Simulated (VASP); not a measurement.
**ZrO2: single point with LDA**

ZrO2, a slab with vacuum:

```
CELL_PARAMETERS angstrom
3.55425 0.00000 0.00000
-1.77713 3.07807 0.00000
0.00000 0.00000 25.84437
ATOMIC_POSITIONS crystal
O 0.00000 0.00000 0.23235
O 0.33333 0.66667 0.29030
O 0.66667 0.33333 0.34453
O 0.00000 0.00000 0.40127
O 0.33333 0.66667 0.45614
O 0.66667 0.33333 0.50941
Zr 0.66667 0.33333 0.26229
Zr 0.33333 0.66667 0.37288
Zr 0.00000 0.00000 0.48433
```

```json
{
 "Program": "VASP 6.6.1",
 "Task": "single point",
 "Functional": "LDA",
 "Potentials or basis": "VASP PAW LDA potentials, release 64 (O, Zr_sv)",
 "Cutoff": "520 eV",
 "k mesh": "12 × 12 × 1",
 "Occupations": "gaussian, width 0.05 eV",
 "Spin": "no spin polarisation",
 "Dipole correction": "yes",
 "Further INCAR settings": "ALGO = Normal; EDIFF = 1e-06; NBANDS = 46; NELMDL = -8"
}
```

The largest force is 1.388 eV/Å and the band gap on the k mesh is 3.69 eV (least direct gap 3.97 eV).

Forces on the atoms (eV/Å):
```
O    0.000  0.000 -0.030
O    0.000  0.000 -0.019
O    0.000  0.000 -0.004
O    0.000  0.000  0.147
O    0.000  0.000 -0.188
O    0.000  0.000  1.332
Zr   0.000  0.000 -0.061
Zr   0.000  0.000  0.210
Zr   0.000  0.000 -1.388
```

Levels at points of the mesh, in eV from the valence-band top:
| k point | band 34 | band 35 | band 36 | band 37 | band 38 | band 39 |
| --- | --- | --- | --- | --- | --- | --- |
| (0.00, 0.00, 0.00) | -0.59 | -0.28 | -0.28 | 3.69 | 3.69 | 4.10 |
| (0.50, 0.00, 0.00) | -0.70 | -0.36 | 0.00 | 4.02 | 4.22 | 4.30 |

Run time: 13 min on 1 thread of Oxide Virtual Turin-like Processor, on a shared host, peak memory 0.37 GiB.
